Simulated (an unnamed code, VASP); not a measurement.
Two plane-wave programs on Si2Mo

File INCAR:

```
SYSTEM = Si2Mo
PREC     = Accurate       ! precision mode
ENCUT    = 600            ! plane-wave cutoff, eV
EDIFF    = 1E-6           ! SCF threshold, eV
ISMEAR   = -1             ! smearing method
SIGMA    = 0.05           ! smearing width, eV
LREAL    = .False.        ! projectors in reciprocal space
LASPH    = .True.         ! aspherical terms in the spheres
NELM     = 80             ! most SCF steps
ALGO     = Normal         ! electronic algorithm
ISIF     = 3              ! what is computed and relaxed
LWAVE    = .False.        ! write WAVECAR
LCHARG   = .False.        ! write CHGCAR
GGA      = RE             ! functional
IVDW     = 12             ! dispersion correction
IBRION   = 2              ! ionic algorithm
NSW      = 60             ! ionic steps
EDIFFG   = -0.01          ! ionic threshold
```

The input KPOINTS:

```
regular mesh
0
Gamma
  7 7 4
  0 0 0
```

POSCAR

```
Si2Mo
1.0
    4.5854715599      0.0000000000      0.0000000000
   -2.2927357800      3.9711348592      0.0000000000
    0.0000000000      0.0000000000      6.5797601000
Mo Si
3 6
Direct
    0.5000000000      0.5000000000      0.8333333333
    0.0000000000      0.5000000000      0.1666666667
    0.5000000000      0.0000000000      0.5000000000
    0.1638729800      0.3277459600      0.5000000000
    0.6722540400      0.8361270200      0.1666666667
    0.8361270200      0.1638729800      0.8333333333
    0.8361270200      0.6722540400      0.5000000000
    0.3277459600      0.1638729800      0.1666666667
    0.1638729800      0.8361270200      0.8333333333
```

The input input.yaml:

```yaml
crystal:
  lattice:
    - [4.5854715599, 0.0, 0.0]
    - [-2.29273578, 3.9711348592, 0.0]
    - [0.0, 0.0, 6.5797601]
  atoms:
    - { symbol: Mo, position: [0.5, 0.5, 0.8333333333] }
    - { symbol: Mo, position: [0.0, 0.5, 0.1666666667] }
    - { symbol: Mo, position: [0.5, 0.0, 0.5] }
    - { symbol: Si, position: [0.16387298, 0.32774596, 0.5] }
    - { symbol: Si, position: [0.67225404, 0.83612702, 0.1666666667] }
    - { symbol: Si, position: [0.83612702, 0.16387298, 0.8333333333] }
    - { symbol: Si, position: [0.83612702, 0.67225404, 0.5] }
    - { symbol: Si, position: [0.32774596, 0.16387298, 0.1666666667] }
    - { symbol: Si, position: [0.16387298, 0.83612702, 0.8333333333] }
hamiltonian:
  xc: revpbe
  pseudopotentials: { kind: paw }
  dispersion: d3bj
kpoints:
  mp_grid: { grid: [7, 7, 4] }
scf:
  occupations: { method: fermi_dirac, width: 0.05 }
output:
  forces: true
  stress: true
  eigenvalues: true
  write_density: true
  write_potential: true
  elf: true
  volumetric_format: npy
relax:
  f_tol: 0.01
  max_steps: 40
  cell: { stress_tol: 0.05 }
```

Alike in both runs: task relaxation of cell and atoms; functional revPBE; dispersion D3(BJ); k mesh 7 × 7 × 4; occupations fermi-dirac, width 0.05 eV; no spin polarisation.

|  | VASP | unnamed code |
| --- | --- | --- |
| version | VASP 6.6.1 | unnamed code |
| potentials or method | VASP PAW PBE potentials, release 64 (Mo_sv, Si) | unnamed-code PAW |
| plane-wave cutoff (eV) | 600 | 420 |
| valence electrons in the cell | 66 | 66 |

The unnamed code gave:

| Quantity | Value |
| --- | --- |
| gap on the k mesh at the Fermi level, each at its own relaxed structure (eV) | 0.27 |
| relaxed volume (Å³/atom) | 12.80 |
| relaxed length of the cell vector where the two differ most in proportion (Å) | 4.523 |

**Question.** What did VASP give for the same quantities?

**Answer.** gap on the k mesh at the Fermi level, each at its own relaxed structure (eV): 0.27; relaxed volume (Å³/atom): 12.79; relaxed length of the cell vector where the two differ most in proportion (Å): 4.522.

VASP's potentials were made for PBE, not for revPBE.

Noted on the unnamed code's run: odd divisions of the mesh miss points on the zone boundary, where band edges often lie, so the gap on the mesh can be too wide; the plane-wave basis is chosen anew once the cell has moved, so the energies of steps on either side of that aren't comparable.

Run times:

- unnamed code: 19 s of wall time on 4 threads of an Arm Neoverse V1, started by `dft run input.yaml --threads 4 --pin off --max-ram 11264MiB --backend cpu --events-out ev --progress --plain --runs-dir out`.

Each time is that of a single run on a host shared with other jobs, which can slow it. The unnamed code's time covers its whole relaxation, of 5 steps. The unnamed code was a development build. These times show the scale of the cost.
